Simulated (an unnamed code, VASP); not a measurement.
Two plane-wave programs on SiSnTeSe3

```
Si Sn Te Se
1.0
     6.39821    0.00000    0.00000
    -3.19911    5.54101    0.00000
     0.00000    0.00000    4.45581
Si Sn Te Se
1 1 1 3
Direct
  0.00000 0.00000 0.00000
  0.33333 0.66667 0.50000
  0.00000 0.00000 0.50000
  0.54636 0.45364 0.50000
  0.54636 0.09272 0.50000
  0.90728 0.45364 0.50000
```

Alike in both runs: task single point; functional PBE; k mesh 3 × 3 × 4; occupations gaussian, width 0.1 eV; no spin polarisation.

|  | VASP | unnamed code |
| --- | --- | --- |
| version | VASP 6.6.1 | unnamed code |
| potentials or method | VASP PAW PBE potentials, release 64 (Si, Sn_d, Te, Se) | scalar-relativistic, plane waves, PAW |
| plane-wave cutoff (eV) | 520 | 420 |
| valence electrons in the cell | 42 | 82 |

VASP gave:

| Quantity | Value |
| --- | --- |
| gap on the k mesh at the Fermi level (eV) | none |
| rms of the force components (eV/Å) | 0.933 |

Question: Which values does the unnamed code return?

Answer: gap on the k mesh at the Fermi level (eV): none; rms of the force components (eV/Å): 0.906.

Atom by atom the forces differ by 0.027 eV/Å (rms over components). A gap of «none» marks a metal or a gap that the smearing closes. The functional is the same, so the differences come from potentials, cutoffs and numerics. VASP's potentials hold 42 valence electrons a cell and the unnamed code's 82, so a difference there can come from the potentials and not from the codes.

The k mesh is coarse, so the values compare programs but aren't converged. Neither program's run includes spin-orbit coupling.

Run times:

|  | VASP | unnamed code |
| --- | --- | --- |
| wall time | not given | 7.9 s |
| run on | 1 core | 1 thread |
| processor | virtual AMD Turin | Arm Neoverse V1 |
| launch command | `mpirun -np 1 vasp_std > vasp.out` | `dft run input.yaml --threads 1 --pin off --max-ram 2560MiB --backend cpu --events-out ev --progress --plain --runs-dir out` |

Each time is that of a single run on a shared host, so it is rough. A run may also have computed things that aren't shown. The unnamed code was a development build. These times show the scale of the cost.
